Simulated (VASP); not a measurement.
Crystal: Ir.

```
CELL_PARAMETERS angstrom
0.00000 1.95707 1.95707
1.95707 0.00000 1.95707
1.95707 1.95707 0.00000
ATOMIC_POSITIONS crystal
Ir 0.00000 0.00000 0.00000
```

```yaml
Program: VASP 6.6.1
Task: relaxation of cell and atoms
Functional: PBE
Potentials_or_basis: VASP PAW PBE potentials, release 64 (Ir)
Cutoff: 500 eV
k_mesh: 8 × 8 × 8
Occupations: gaussian, width 0.1 eV
Spin: no spin polarisation
```

At the start: pressure -9.1 GPa; volume 14.99 Å³/atom.

How do energy, volume and symmetry change on relaxing?

Over 3 steps the energy falls by 12.3 meV/atom and the volume is 14.59 Å³/atom (-2.7 %); space group Fm-3m (No. 225, to 0.1 Å) before and after.

The path:
```
step  energy change (eV)  largest force (eV/Å)  pressure (GPa)  volume (Å³)
   1              0.0000                0.0000           -9.13        14.99
   2              0.1553                0.0000           43.66        13.21
   3             -0.0123                0.0000           -0.40        14.59
```

Final structure:
```
Ir
1.0
     0.00000    1.93940    1.93940
     1.93940    0.00000    1.93940
     1.93940    1.93940    0.00000
Ir
1
Direct
  0.00000 0.00000 0.00000
```

Cost: the PBE cell relaxation behind this took 14 s on one MPI rank of Intel Xeon (Emerald Rapids). Command: `mpirun -np 1 vasp_std > vasp.out`. The host was shared with other jobs, which can slow a run.
